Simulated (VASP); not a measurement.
# H3C4S4N in VASP: further runs, part 2 of 2

VASP 6.6.1. The steps go on from the part before.

## (3) Single point, PBE+D3(BJ)

Contents of INCAR:

```
PREC     = Accurate       # precision mode
ENCUT    = 520            # plane-wave cutoff, eV
EDIFF    = 1E-6           # SCF threshold, eV
ISMEAR   = -1             # smearing method
SIGMA    = 0.02           # smearing width, eV
LREAL    = Auto         
LASPH    = T              # aspherical terms in the spheres
NELM     = 60             # most SCF steps
ALGO     = Normal         # electronic algorithm
ISIF     = 2              # what is computed and relaxed
LWAVE    = F              # write WAVECAR
LCHARG   = F              # write CHGCAR
GGA      = PE             # functional
IVDW     = 12             # dispersion correction
NBANDS   = 96             # bands
```

Contents of KPOINTS:

```
regular mesh
0
Gamma
  1 1 1
```

Contents of POSCAR:

```
H3C4S4N
1.0
    9.5133700000      0.0000000000      0.0000000000
    0.0000000000      9.5133700000      0.0000000000
    0.0000000000      0.0000000000      9.5133700000
C N H S
12 3 9 12
Direct
    0.2245576489      0.7436796845      0.9749436845
    0.1572628837      0.6405196056      0.8899895621
    0.3151564588      0.2666352723      0.9100981040
    0.3107205964      0.1453638406      1.0024733612
    0.4096445319      0.9225122118      0.3527351506
    0.4654922493      0.7791981180      0.3620798939
    1.0378025873      0.0066748166      0.7739108223
    0.0192886432      0.3105524120      0.3104157622
    0.6903757554      0.4404853380      0.7741630989
    0.8186688839      0.6993631069      0.2260397735
    0.5311997746      0.2918103679      0.3463967027
    0.6214727273      0.9929288990      0.6746610297
    0.0991551890      0.5501310261      0.8249127281
    0.3392383561      0.0432444024      1.0687485087
    0.4878187225      0.6651060560      0.3285796726
    0.3329104198      0.7092859838      0.9665239552
    0.2138043617      0.8412055875      0.9258969219
    0.1928864325      0.7449305556      1.0829390637
    0.3789613985      0.3565613447      0.9506410452
    0.3364107567      0.2166845187      0.7890579258
    0.2077602364      0.3085552228      0.9174771926
    0.2922938980      0.9051576886      0.3513476297
    0.4353452036      0.9820074274      0.4586492484
    0.4419779742      0.9702870802      0.2441616378
    0.9241625207      0.0168815047      0.8961808486
    1.1500341099     -0.0255955566      0.6556246630
    0.0106691950      0.3149146937      0.4657445259
    0.0138436747      0.3506538692      0.1494212881
    0.6995733373      0.5664028625      0.6650429869
    0.6623205026      0.3262356032      0.8888963637
    0.7610447192      0.6860450082      0.0678098297
    0.9277889959      0.7050603519      0.3533973765
    0.3987440833      0.2561237500      0.4454677995
    0.6614060002      0.3278018200      0.2567439299
    0.4995916274      0.9744496430      0.7841595565
    0.7426495553      1.0098839843      0.5662346781
```

Potentials or basis: VASP PAW PBE potentials, release 64 (C, N, H, S).

The run is started by

```console
cat potpaw_PBE.64/C/POTCAR potpaw_PBE.64/N/POTCAR potpaw_PBE.64/H/POTCAR potpaw_PBE.64/S/POTCAR > POTCAR
mpirun -np 1 vasp_gam > vasp.out
```

Wall time 2.7 min (1 thread of Oxide Virtual Turin-like, shared host); peak memory 0.68 GiB.

The run converged. Its results:

| Quantity | Value |
| --- | --- |
| Free energy | -211.1090 eV |
| Pressure | -1.4 GPa |
| Largest force | 4.834 eV/Å |
| Band gap on the k mesh | 2.98 eV |
| Dispersion energy per atom | -0.083 eV |

Forces in eV/Å, atoms in the order of the input:
```
C    0.831 -1.485 -0.290
C   -2.705 -3.062 -1.652
C   -1.033 -0.958 -1.761
C    2.092 -1.658  1.190
C    0.087  0.221  1.221
C   -0.915  2.046 -0.745
C   -0.665 -0.565  0.638
C   -0.090  1.207 -4.680
C   -0.420  1.169 -0.611
C    1.488 -0.244 -1.488
C   -1.877 -0.481  1.622
C   -0.085 -0.089  0.092
N    1.479  2.160  1.417
N   -1.139  1.922 -1.326
N    0.804 -2.135  0.071
H    0.850  0.382  0.418
H   -0.085  1.871 -0.525
H   -0.382 -0.033  0.729
H    0.216 -0.902 -0.511
H   -0.257  1.725  2.932
H   -0.203  0.194 -0.706
H    0.727  0.452 -0.098
H   -0.285 -0.621 -2.252
H   -0.412 -0.381  2.058
S    1.289  0.156 -1.124
S   -0.652  0.457  0.595
S   -0.095 -0.520  4.421
S    0.210 -0.667  0.263
S    0.133 -1.214  0.809
S    0.465  0.061 -0.320
S    0.086  0.239  2.126
S   -1.525  0.024 -0.703
S    1.545  0.733 -1.231
S    0.231  0.073 -0.211
S    0.470 -0.093 -0.289
S   -0.178  0.017 -0.077
```

Stress tensor (GPa, compression positive):
```
-1.36 -0.45  0.31
-0.45 -0.60 -0.17
 0.31 -0.17 -2.13
```

Levels at points of the mesh, in eV from the valence-band top:
| k point | band 70 | band 71 | band 72 | band 73 | band 74 | band 75 |
| --- | --- | --- | --- | --- | --- | --- |
| (0.00, 0.00, 0.00) | -0.06 | -0.05 | 0.00 | 2.98 | 3.14 | 3.22 |

Caveat: the k points lie up to 0.66 Å⁻¹ apart.

## (4) Single point, PBE+D3(BJ)

Contents of INCAR:

```
ALGO = Normal
EDIFF = 1E-7
ENCUT = 520
GGA = PE
ISIF = 2
ISMEAR = -1
IVDW = 12
LASPH = True
LCHARG = False
LREAL = Auto
LWAVE = False
NBANDS = 96
NELM = 80
PREC = Accurate
SIGMA = 0.02
```

Contents of KPOINTS:

```
k-points
0
Gamma
  1 1 1
```

Contents of POSCAR:

```
H3C4S4N
1.0
    9.5133700000      0.0000000000      0.0000000000
    0.0000000000      9.5133700000      0.0000000000
    0.0000000000      0.0000000000      9.5133700000
C N H S
12 3 9 12
Direct
    0.2398729367      0.7506908698      0.9747019195
    0.1699082449      0.6513044273      0.8867309902
    0.3036988995      0.2664460649      0.9110126065
    0.3283168846      0.1431879555      1.0063100668
    0.4519113626      0.9243937742      0.3695746092
    0.4690766784      0.7791140258      0.3406994577
    1.0204585757     -0.0132655410      0.7656067198
    0.0361596364      0.3057801809      0.3110779881
    0.6656526552      0.4501454269      0.7694959830
    0.8170395980      0.6778985785      0.2228337592
    0.5469039888      0.2823499980      0.3534499341
    0.6112345047      0.9926135533      0.6879896398
    0.1101187066      0.5523279343      0.8567100828
    0.3285166035      0.0481848178      1.0840637965
    0.4792833665      0.6629196594      0.3037935032
    0.3481311039      0.7580068893      0.9517762896
    0.1994351108      0.8585601107      0.9589346362
    0.2257874970      0.7248220137      1.0840007274
    0.3664842217      0.3586321146      0.9500208654
    0.3760602184      0.2364882266      0.8200248703
    0.2030826090      0.3154823159      0.8775123852
    0.3574443126      0.9729254723      0.3334465074
    0.4677732496      0.9555394145      0.4845496391
    0.5425732417      0.9729149607      0.3123393708
    0.9221758431      0.0101015728      0.8908304838
    1.1430229246     -0.0256481142      0.6580107785
    0.0176067997      0.2938496032      0.4761088868
    0.0230412567      0.3440210987      0.1511767124
    0.7136798001      0.5787749241      0.6785397814
    0.6579161748      0.3277597739      0.8732131726
    0.7580068893      0.6838796347      0.0766710430
    0.9289873094      0.6981542818      0.3418662367
    0.4196515010      0.2482716430      0.4325386272
    0.6635398392      0.3183414500      0.2428371860
    0.4844970815      0.9779499799      0.7827194780
    0.7484519156      1.0095791502      0.5890762159
```

The run is started by

```console
cat potpaw_PBE.64/C/POTCAR potpaw_PBE.64/N/POTCAR potpaw_PBE.64/H/POTCAR potpaw_PBE.64/S/POTCAR > POTCAR
mpirun -np 1 vasp_gam > vasp.out
```

It took 3.5 min on 1 thread of Oxide Virtual Turin-like, shared host; peak memory 0.67 GiB.

Results (log left out):

```yaml
Free_energy: -210.9483 eV
Pressure: 1.1 GPa
Largest_force: 5.941 eV/Å
Band_gap_on_the_k_mesh: 3.04 eV
Dispersion_energy_per_atom: -0.083 eV
```

Forces in eV/Å, atoms in the order of the input:
```
C   -0.818  1.607 -0.398
C    1.350  1.865  1.827
C    2.948 -0.099 -0.305
C   -2.009  1.649 -0.315
C    2.033  1.160  1.392
C   -0.737 -0.769 -0.144
C    1.072  0.197 -0.097
C   -0.876  0.653  0.685
C    1.311  1.684 -0.913
C    2.617  0.691  1.909
C    4.326  1.320 -3.853
C    4.028  0.476 -2.764
N   -1.976 -3.059 -1.782
N    0.385  0.099 -0.199
N    0.094 -0.319  0.077
H    1.532 -0.081 -0.235
H   -0.038 -0.279  0.081
H   -0.095 -0.312  0.609
H   -0.425 -0.583  0.287
H   -1.183  0.417  0.224
H   -0.040 -1.120  0.409
H   -0.856  0.004 -0.539
H   -0.212 -0.699 -1.236
H   -0.546  0.217  0.276
S   -0.827  0.033  1.155
S   -0.046 -0.214 -0.600
S    0.442 -0.196 -1.161
S    0.455 -0.416  0.445
S   -0.632 -0.271 -0.106
S   -0.479 -1.368  0.921
S   -2.042 -0.308 -2.780
S   -0.496 -0.345  0.816
S   -4.644 -0.939  3.525
S    0.228 -0.031  0.488
S   -1.609 -0.421  1.333
S   -2.232 -0.244  0.968
```

Stress tensor (GPa, compression positive):
```
 1.48  0.86 -0.17
 0.86  0.72  0.21
-0.17  0.21  1.15
```

Levels at points of the mesh, in eV from the valence-band top:
| k point | band 68 | band 69 | band 70 | band 71 | band 72 | band 73 | band 74 | band 75 | band 76 | band 77 |
| --- | --- | --- | --- | --- | --- | --- | --- | --- | --- | --- |
| (0.00, 0.00, 0.00) | -0.21 | -0.20 | -0.17 | -0.12 | 0.00 | 3.04 | 3.09 | 3.19 | 3.21 | 3.26 |

Caveat: the k points lie up to 0.66 Å⁻¹ apart.

## (5) The runs side by side

```tsv
cell	gap on the mesh (eV)	pressure (GPa)	largest force (eV/Å)
as given, atomic positions A	2.79	-1.9	4.06
as given, atomic positions B	2.98	-1.4	4.83
as given, atomic positions C	3.04	1.1	5.94
```

Alike in all rows: task single point; level PBE+D3(BJ); potentials or basis VASP PAW PBE potentials, release 64 (C, N, H, S); no spin polarisation; k mesh 1 × 1 × 1; cutoff (eV) 520; smearing fermi-dirac 0.02 eV.

Caveats: all runs use coarse meshes.

Absolute energies hang on the potentials; compare differences alone.
